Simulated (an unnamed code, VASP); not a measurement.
Two plane-wave programs on Sr2C

File POSCAR:

```
Sr2C
1.0
   -0.0656347826      3.2945076706      3.2945076706
    3.2945076706     -0.0656347826      3.2945076706
    3.2945076706      3.2945076706     -0.0656347826
C Sr
1 2
Direct
    0.0000000000      0.0000000000      0.0000000000
    0.2504360497      0.2504360497      0.2504360497
    0.7495639503      0.7495639503      0.7495639503
```

The input INCAR.step1:

```
PREC = Accurate
ENCUT = 520
EDIFF = 1E-5
ISMEAR = -1
SIGMA = 0.02
LREAL = F
LASPH = T
NELM = 60
ALGO = Normal
ISIF = 2
LWAVE = T
LCHARG = F
GGA = PE
NBANDS = 19
```

Contents of INCAR.step2:

```
PREC = Accurate
ENCUT = 520
EDIFF = 1E-7
ISMEAR = -1
SIGMA = 0.02
LREAL = F
LASPH = T
NELM = 60
ALGO = Normal
ISIF = 2
LWAVE = F
LCHARG = F
GGA = PE
LHFCALC = T
HFSCREEN = 0.2079
PRECFOCK = Normal
ISTART = 1
NBANDS = 19
```

KPOINTS

```
regular mesh
0
Gamma
  4 4 4
```

Input for the unnamed code:

```yaml
crystal:
  lattice:
    - [-0.0656347826, 3.2945076706, 3.2945076706]
    - [3.2945076706, -0.0656347826, 3.2945076706]
    - [3.2945076706, 3.2945076706, -0.0656347826]
  atoms:
    - { symbol: C, position: [0.0, 0.0, 0.0] }
    - { symbol: Sr, position: [0.2504360497, 0.2504360497, 0.2504360497] }
    - { symbol: Sr, position: [0.7495639503, 0.7495639503, 0.7495639503] }
kpoints:
  mp_grid: { grid: [4, 4, 4] }
  band_path:
    path:
      - [0.0, 0.0, 0.0]
      - [0.5, 0.0, 0.5]
      - [0.625, 0.25, 0.625]
      - [0.375, 0.375, 0.75]
      - [0.5, 0.5, 0.5]
      - [0.5, 0.25, 0.75]
    npoints: 1
hamiltonian:
  xc: hse06
scf:
  occupations: { method: fermi_dirac, width: 0.02 }
  n_extra_bands: 4
output:
  forces: true
  stress: true
  eigenvalues: true
```

Change from the starting cell: strain along [111] -2.9%.

Alike in both runs: task single point; functional HSE06; k mesh 4 × 4 × 4; occupations fermi-dirac, width 0.02 eV; no spin polarisation.

|  | VASP | unnamed code |
| --- | --- | --- |
| version | VASP 6.6.1 | unnamed code |
| potentials or method | VASP PAW PBE potentials, release 64 (C, Sr_sv) | plane waves, PAW |
| plane-wave cutoff (eV) | 520 | 420 |
| valence electrons in the cell | 24 | 24 |

```csv
,VASP,unnamed code,unnamed code less VASP
pressure (GPa),1.7,1.5,-0.25
"traceless stress, the component that is largest in VASP (GPa)",0.22,0.22,-0.003
```

The functional is the same, so the differences come from potentials, cutoffs and numerics. The unnamed code's warnings: stress exchange threshold loose, stress scf threshold loose.

How long it took:

|  | unnamed code | VASP |
| --- | --- | --- |
| wall time | 11 s | not given |
| run on | 4 threads | 1 core |
| processor | not recorded | Intel Xeon 8481C |
| launch command | `dft run input.yaml --threads 4 --pin off --max-ram 3686MiB --backend cpu --events-out ev --progress --plain --runs-dir out` | `mpirun -np 1 vasp_std > vasp.out` |

Each run was timed once on a shared host, so it is rough. A run may also have computed things that aren't shown. The unnamed code was a development build. These times show the scale of the cost.
